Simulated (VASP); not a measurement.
# WS2 (Cm) in VASP: single point with PBEsol

Aim: the single point of WS2 with PBEsol.

Everything below comes from runs of VASP 6.6.1. Logs are shortened: lines on timing, memory, paths and dates and some standing lists are left out, and cuts for length are marked.

## 1. The cell of the first run

The structure is monoclinic, space group Cm (No. 8). The conventional cell has a = 12.870 Å, b = 3.148 Å, c = 5.452 Å, α = 90.00°, β = 98.12°, γ = 90.00°. W (site symmetry m) has 6 S at 2.34 to 2.46 Å and 6 W at 3.15 Å within 3.2 Å. Within 3.2 Å of W (site symmetry m) lie 6 S at 2.34 to 2.45 Å and 6 W at 3.15 Å. Within 3.2 Å of S (site symmetry m) lie 3 W at 2.44 to 2.45 Å and 7 S at 3.12 to 3.18 Å. Within 3.2 Å of S (site symmetry m) lie 3 W at 2.34 to 2.36 Å and 7 S at 3.12 to 3.18 Å. S (site symmetry m) has 3 W at 2.34 to 2.36 Å and 7 S at 3.10 to 3.20 Å within 3.3 Å. Within 3.3 Å of S (site symmetry m) lie 3 W at 2.44 to 2.46 Å and 7 S at 3.10 to 3.20 Å.

## 2. Single point, PBEsol (atoms displaced along a vibrational mode)

The input, INCAR:

```
SYSTEM = WS2
PREC = Accurate
ENCUT = 520
EDIFF = 1E-6
ISMEAR = 0
SIGMA = 0.05
LREAL = .False.
LASPH = .True.
NELM = 100
ALGO = Normal
ISIF = 2
LWAVE = .False.
LCHARG = .True.
GGA = PS
LELF = .True.
LVHAR = .True.
NBANDS = 35
```

The input, KPOINTS:

```
regular mesh
0
Gamma
  10 6 10
  0 0 0
```

The input, POSCAR:

```
WS2
1.0
   -3.1476068045      0.0000000000      0.0000000000
    0.0000000000      5.4518149077      0.0000000000
    1.5738034023     -0.9086358179     -6.3704647422
W S
2 4
Direct
    0.5013746521      0.5004956529      0.0027493041
    0.0006398889      0.0001758607      0.0012797779
    0.8726220708      0.6210745368      0.7452441415
    0.3834888350      0.1309624318      0.7669776701
    0.1185489715      0.7114483661      0.2370979431
    0.6294255817      0.2045431517      0.2588511633
```

Potentials or basis: VASP PAW PBE potentials, release 64 (W_sv, S).

Command:

```console
$ cat potpaw_PBE.64/W_sv/POTCAR potpaw_PBE.64/S/POTCAR > POTCAR
$ mpirun -np 1 vasp_std > vasp.out
```

OUTCAR:

```text
SYSTEM = WS2
   PREC = Accurate
   ENCUT = 520
   EDIFF = 1E-6
   ISMEAR = 0
   LREAL = .False.
   LASPH = .True.
   NELM = 100
   ISIF = 2
   GGA = PS

 ion  position               nearest neighbor table
   1  0.501  0.500  0.003-   4 2.34   5 2.36   5 2.36   3 2.44   3 2.44   6 2.46   2 3.15   2 3.15
                             2 3.15   2 3.15
   2  0.001  0.000  0.001-   5 2.34   4 2.36   4 2.36   6 2.44   6 2.44   3 2.45   1 3.15   1 3.15
                             1 3.15   1 3.15
   3  0.873  0.621  0.745-   1 2.44   1 2.44   2 2.45
   4  0.383  0.131  0.767-   1 2.34   2 2.36   2 2.36
   5  0.119  0.711  0.237-   2 2.34   1 2.36   1 2.36
   6  0.629  0.205  0.259-   2 2.44   2 2.44   1 2.46

  LATTYP: Found a base centered monoclinic cell.
 ALAT       =    12.8698780229
 B/A-ratio  =     0.2445716112
 C/A-ratio  =     0.4236104568
 COS(beta)  =    -0.1412034856

  Lattice vectors:

 A1 = (   1.5738034023,  -0.9086358179,  -6.3704647422)
 A2 = (  -1.5738034022,  -0.9086358179,  -6.3704647422)
 A3 = (   0.0000000000,   5.4518149077,   0.0000000000)

Analysis of symmetry for initial positions (statically):
=====================================================================
 Subroutine PRICEL returns:
 Original cell was already a primitive cell.

 Routine SETGRP: Setting up the symmetry group for a
 base centered monoclinic supercell.

 Subroutine GETGRP returns: Found  2 space group operations
 (whereof  2 operations were pure point group operations)
 out of a pool of  4 trial point group operations.

The static configuration has the point symmetry C_1h.

Analysis of symmetry for dynamics (positions and initial velocities):
=====================================================================
 Subroutine PRICEL returns:
 Original cell was already a primitive cell.

 Routine SETGRP: Setting up the symmetry group for a
 base centered monoclinic supercell.

 Subroutine GETGRP returns: Found  2 space group operations
 (whereof  2 operations were pure point group operations)
 out of a pool of  4 trial point group operations.

The dynamic configuration has the point symmetry C_1h.

 Subroutine INISYM returns: Found  2 space group operations
 (whereof  2 operations are pure point group operations),
 and found     1 'primitive' translations

----------------------------------------------------------------------------------------

[... 101 lines left out ...]
   LREAL  =      F    real-space projection
   EDIFFG = 0.1E-04   stopping-criterion for IOM
   NSW    =      0    number of steps for IOM
   IBRION =     -1    ionic relax: 0-MD 1-quasi-New 2-CG
   NFREE  =      0    steps in history (QN), initial steepest desc. (CG)
   ISIF   =      2    stress and relaxation
   ISYM   =      2    0-nonsym 1-usesym 2-fastsym
   POTIM  = 0.5000    time-step for ionic-motion
   TEBEG  =    0.0;   TEEND  =   0.0 temperature during run
   PSTRESS=    0.0 pullay stress
   NELECT =      52.0000    total number of electrons
   NUPDOWN=      -1.0000    fix difference up-down
   EMIN   =  10.00;   EMAX   =-10.00  energy-range for DOS
   EFERMI =   0.00;   METHOD = LEGACY
   ISMEAR =     0;   SIGMA  =   0.05  broadening in eV -4-tet -1-fermi 0-gaus
   EFERMI_NEDOS =   21; number of points for ismear=-14 and -15
   IALGO  =     38    algorithm
   IMIX   =      4    mixing-type and parameters
     AMIX     =   0.40;   BMIX     =  1.00
     AMIX_MAG =   1.60;   BMIX_MAG =  1.00
  volume/ion in A,a.u.               =      18.22       122.95
  Fermi-wavevector in a.u.,A,eV,Ry     =   1.277944  2.414963 22.220219  1.633140
  Thomas-Fermi vector in A             =   2.410515
   LORBIT       =      0    0 simple, 1 ext, 2 COOP (PROOUT), +10 PAW based schemes
   GGA     = PS    functional components
   LHFCALC =     F    Hartree Fock is set to
   AEXX    =    0.0000 exact exchange contribution
   IVDW    =     0    specifies the selected vdW correction
   LEPSILON=     F    determine dielectric tensor
   LRPA    =     F    only Hartree local field effects (RPA)
 non-spin polarized calculation
 Gauss-broadening in eV      SIGMA  =   0.05
  energy-cutoff  :      520.00
  volume of cell :      109.32
 maximum number of plane-waves:      2964
   NGX = 11   NGY = 21   NGZ = 25

 number of electron      51.9999999 magnetization

 Free energy of the ion-electron system (eV)
  ---------------------------------------------------
  ext. energy  EPLUGINS =         0.00000000
  ---------------------------------------------------
  free energy    TOTEN  =       -50.39349431 eV

  energy without entropy =      -50.39349431  energy(sigma->0) =      -50.39349431

 E-fermi :   7.1757     XC(G=0): -10.9076

 val. band max:        6.9353933297   @ k =   0.0000   0.0000   0.5000
 cond. band min:       8.0757518423   @ k =   0.2000   0.5000   0.0000
 fundamental gap:      1.1403585126
 Fermi energy:         7.1757080872

 k-point     1 :       0.0000    0.0000    0.0000
  band No.  band energies     occupation
      1     -67.5120      2.00000
      2     -67.4887      2.00000
      3     -31.9770      2.00000
      4     -31.7906      2.00000
      5     -31.7217      2.00000
      6     -31.6881      2.00000
[... 901 lines left out ...]
     34      11.3429      0.00000
     35      13.3526      0.00000

 [... further k-points ...]

------------------------ aborting loop because EDIFF is reached ----------------------------------------

  FORCE on cell =-STRESS in cart. coord.  units (eV):
  Direction    XX          YY          ZZ          XY          YZ          ZX
  --------------------------------------------------------------------------------------
  -------------------------------------------------------------------------------------
  Total        0.3601446      0.5625990      0.3167419     -0.0000000      0.0437224     -0.0000000
  in kB        5.2783093      8.2454970      4.6421956     -0.0000000      0.6407984     -0.0000000
  external PRESSURE =       6.0553340 kB  Pullay stress =       0.0000000 kB

 VOLUME and BASIS-vectors are now :
 -----------------------------------------------------------------------------
  energy-cutoff  :      520.00
  volume of cell :      109.32
      direct lattice vectors                 reciprocal lattice vectors
    -3.147606805  0.000000000  0.000000000    -0.317701690  0.000000000 -0.078487209
     0.000000000  5.451814908  0.000000000     0.000000000  0.183425156 -0.026162403
     1.573803402 -0.908635818 -6.370464742     0.000000000  0.000000000 -0.156974419

 POSITION                                       TOTAL-FORCE (eV/Angst)
 -----------------------------------------------------------------------------------
     -1.57380      2.72611     -0.01751        -0.000000      0.054056      0.381091
      0.00000     -0.00020     -0.00815         0.000000      0.090132     -0.364289
     -1.57380      2.70883     -4.74755         0.000000      0.222993     -0.887230
      0.00000      0.01708     -4.88600        -0.000000     -0.263460      1.075282
      0.00000      3.66325     -1.51042         0.000000     -0.461846     -1.085219
     -1.57380      0.87993     -1.64900        -0.000000      0.358126      0.880366
 -----------------------------------------------------------------------------------
    total drift:                                0.000014      0.000029      0.000279

  FREE ENERGIE OF THE ION-ELECTRON SYSTEM (eV)
  ---------------------------------------------------
  free  energy   TOTEN  =       -50.3934943072 eV

  energy  without entropy=      -50.3934943072  energy(sigma->0) =      -50.39349431
```

OSZICAR:

```text
N       E                     dE             d eps       ncg     rms          rms(c)
DAV:   1     0.491090660577E+03    0.49109E+03   -0.26756E+04 12880   0.148E+03
DAV:   2    -0.196974273717E+02   -0.51079E+03   -0.49291E+03 13912   0.409E+02
DAV:   3    -0.521697569714E+02   -0.32472E+02   -0.31954E+02 14911   0.967E+01
DAV:   4    -0.529532703212E+02   -0.78351E+00   -0.78025E+00 14757   0.159E+01
DAV:   5    -0.529694231977E+02   -0.16153E-01   -0.16142E-01 14569   0.242E+00    0.399E+01
DAV:   6    -0.507704530367E+02    0.21990E+01   -0.72433E+00 13840   0.182E+01    0.167E+01
DAV:   7    -0.505000304311E+02    0.27042E+00   -0.20272E+00 13338   0.744E+00    0.719E+00
DAV:   8    -0.503968288585E+02    0.10320E+00   -0.31483E-01 14050   0.377E+00    0.214E+00
DAV:   9    -0.503951838630E+02    0.16450E-02   -0.33712E-02 14460   0.104E+00    0.985E-01
DAV:  10    -0.503940090312E+02    0.11748E-02   -0.18550E-02 14489   0.101E+00    0.303E-01
DAV:  11    -0.503935535783E+02    0.45545E-03   -0.47405E-03 13324   0.531E-01    0.113E-01
DAV:  12    -0.503934601755E+02    0.93403E-04   -0.68476E-04 13366   0.170E-01    0.633E-02
DAV:  13    -0.503934806878E+02   -0.20512E-04   -0.60738E-05 13510   0.464E-02    0.287E-02
DAV:  14    -0.503934937128E+02   -0.13025E-04   -0.11738E-05 13294   0.187E-02    0.703E-03
DAV:  15    -0.503934943072E+02   -0.59441E-06   -0.92793E-07  9824   0.533E-03
   1 F= -.50393494E+02 E0= -.50393494E+02  d E =-.436365E-14
```

Run time: 7.5 min. Hardware: 1 thread of Intel Xeon 8481C, shared host; peak memory 0.59 GiB.

Results:

```yaml
Free_energy: -50.3935 eV
Pressure: 0.6 GPa
Largest_force: 1.179 eV/Å
Band_gap_on_the_k_mesh: 1.14 eV
```

Forces in eV/Å, atoms in the order of the input:
```
W    0.000  0.054  0.381
W    0.000  0.090 -0.364
S    0.000  0.223 -0.887
S    0.000 -0.263  1.075
S    0.000 -0.462 -1.085
S    0.000  0.358  0.880
```

Stress tensor (GPa, compression positive):
```
0.53 0.00 0.00
0.00 0.82 0.06
0.00 0.06 0.46
```

Levels at points of the mesh, in eV from the valence-band top:
```csv
k point,band 24,band 25,band 26,band 27,band 28,band 29
"(0.00, 0.00, 0.00)",-1.61,-1.55,-1.07,2.29,2.39,2.47
"(0.50, 0.00, 0.00)",-2.48,-1.17,-1.15,1.83,1.92,2.71
"(0.00, 0.50, 0.00)",-1.83,-1.46,-1.44,1.39,1.50,2.10
"(0.50, 0.50, 0.00)",-1.67,-1.58,-1.43,2.43,2.46,2.69
"(0.00, 0.00, 0.50)",-1.73,-1.45,0.00,2.41,2.43,2.44
"(0.00, 0.50, 0.50)",-2.42,-1.38,-1.36,1.99,2.02,2.11
```

Caveat: the cell differs from its parent crystal (atoms displaced along a vibrational mode); the PAW data sets were made with another functional, which shifts forces and pressure a little; spin-orbit coupling is left out, which moves the levels of the heavy elements; this functional lacks dispersion, which binds layers or chains, so the pressure and a relaxed spacing across them are unreliable. A k mesh can miss the band edges.
